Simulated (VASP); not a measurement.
Runs of VASP 6.6.1 on PbO. Symmetry: Pm-3m, No. 221, cubic system. The conventional cell has a = 3.179 Å, b = 3.179 Å, c = 3.179 Å, α = 90.00°, β = 90.00°, γ = 90.00°. Pb (site symmetry m-3m) has 8 O at 2.75 Å and 6 Pb at 3.18 Å within 3.6 Å. Within 3.6 Å of O (site symmetry m-3m) lie 8 Pb at 2.75 Å and 6 O at 3.18 Å. 

| level | k mesh | smearing | grid for exact exchange (PRECFOCK) | share of exact exchange | screening parameter | gap on the mesh (eV) | pressure (GPa) |
| --- | --- | --- | --- | --- | --- | --- | --- |
| PBE | 6 × 6 × 6 | gaussian 0.01 eV | - | - | - | 0.64 | 3.2 |
| PBE | 6 × 6 × 6 | methfessel-paxton 0.001 eV | - | - | - | 0.64 | 3.2 |
| PBE-based screened hybrid with 10 % exact exchange | 4 × 4 × 4 | gaussian 0.01 eV | Normal | 0.1 | 0.5 1/Å | (a) | 1.7 |
| PBE-based screened hybrid with 20 % exact exchange | 4 × 4 × 4 | gaussian 0.01 eV | Normal | 0.2 | 0.1 1/Å | 0.66 | -0.8 |

Alike in all rows: task single point; potentials or basis VASP PAW PBE potentials, release 64 (Pb_d, O); no spin polarisation; cell as given; cutoff (eV) 520.

Problem. Fill in the values left out.

Solution. (a) 0.65.

Caveats: some runs use coarse meshes; the structure was generated, so it needn't be the stable form of PbO; spin-orbit coupling is left out, which moves the levels of the heavy elements; the cell stands under pressure (at least some runs); the PAW data sets were made with another functional, which shifts forces and pressure a little (at least some runs).

A k mesh can miss the band edges, and the runs leave out spin-orbit coupling on Pb.

Time and hardware: 4 timed runs behind this (inputs of 2 atoms) took 3.9 s to 2.6 min of wall time each, on one MPI rank of Intel Xeon 6975P-C (Granite Rapids). Launch command: `mpirun -np 1 vasp_std > vasp.out`. The hosts were shared with other jobs, which can slow a run.
